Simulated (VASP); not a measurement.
**Sc5S: relaxation of cell and atoms with PBE**

Crystal: Sc5S.

```
CELL_PARAMETERS angstrom
5.10947 0.00000 0.00000
0.00000 5.10947 0.00000
0.00000 0.00000 5.10947
ATOMIC_POSITIONS crystal
Sc 0.78500 0.78500 0.78500
Sc 0.21500 0.21500 0.78500
Sc 0.21500 0.78500 0.21500
Sc 0.78500 0.21500 0.21500
Sc 0.50000 0.50000 0.50000
S 0.00000 0.00000 0.00000
```

The cell was generated, and may not be a known phase.

- Program: VASP 6.6.1
- Task: relaxation of cell and atoms
- Functional: PBE
- Potentials or basis: VASP PAW PBE potentials, release 64 (Sc_sv, S)
- Cutoff: 500 eV
- k mesh: 3 × 3 × 3
- Occupations: gaussian, width 0.2 eV
- Spin: no spin polarisation
- Dipole correction: no
- Further INCAR settings: ALGO = Normal; EDIFF = 1e-07; IBRION = 2; EDIFFG = -0.08; NSW = 36; ISIF = 3

```
Relaxed volume                        : 27.70 Å³/atom
Relaxed cell                          : a = 5.498 Å, b = 5.498 Å, c = 5.498 Å, α = 90.00°, β = 90.00°, γ = 90.00°
Space group after relaxing (to 0.1 Å) : P-43m (No. 215)
Energy gained by relaxing             : 1275.7 meV/atom
Ionic steps                           : 10
Pressure after relaxing               : -0.1 GPa
Largest force after relaxing          : 0.022 eV/Å
Band gap on the k mesh                : zero (an odd number of electrons rules out a gap without spin polarisation)
```

Forces on the atoms (eV/Å):
```
Sc   0.013  0.013  0.013
Sc  -0.013 -0.013  0.013
Sc  -0.013  0.013 -0.013
Sc   0.013 -0.013 -0.013
Sc   0.000  0.000  0.000
S    0.000  0.000  0.000
```

The path:
| step | energy change (eV) | largest force (eV/Å) | pressure (GPa) | volume (Å³) |
| --- | --- | --- | --- | --- |
| 1 | 0.0000 | 10.9753 | 35.11 | 133.39 |
| 2 | -3.8818 | 1.1947 | -6.34 | 251.27 |
| 3 | -7.5348 | 0.3671 | -2.52 | 180.56 |
| 4 | -7.5924 | 0.1824 | -1.82 | 177.48 |
| 5 | -7.6293 | 0.2131 | -0.35 | 172.05 |
| 6 | -7.6297 | 0.1450 | -0.60 | 172.89 |
| 7 | -7.6401 | 0.1361 | -0.39 | 170.92 |
| 8 | -7.6522 | 0.0966 | 0.36 | 165.12 |
| 9 | -7.6524 | 0.1025 | 0.27 | 165.77 |
| 10 | -7.6544 | 0.0223 | -0.05 | 166.17 |

Final structure:
```xyz
6
Lattice="5.4978 0.0000 0.0000 0.0000 5.4978 0.0000 0.0000 0.0000 5.4978" Properties=species:S:1:pos:R:3 pbc="T T T"
Sc    4.1301    4.1301    4.1301
Sc    1.3677    1.3677    4.1301
Sc    1.3677    4.1301    1.3677
Sc    4.1301    1.3677    1.3677
Sc    2.7489    2.7489    2.7489
S     5.4978    0.0000    0.0000
```

Levels at points of the mesh, in eV from the Fermi level:
```
           k point  band 26  band 27  band 28  band 29  band 30  band 31  band 32  band 33  band 34  band 35
(0.00, 0.00, 0.00)    -1.00    -1.00    -0.79    -0.79    -0.79     0.27     0.27     0.97     1.56     1.56
```

Wall time 4 min on 1 thread of Intel(R) Xeon(R) Processor (Emerald Rapids) (shared host), peak memory 0.24 GiB.

Caveat: the k points lie up to 0.38 Å⁻¹ apart in the final cell, too coarse for converged energies and pressures of a metal; the volume moved by over 15 % at a fixed basis, so the end points are rough.
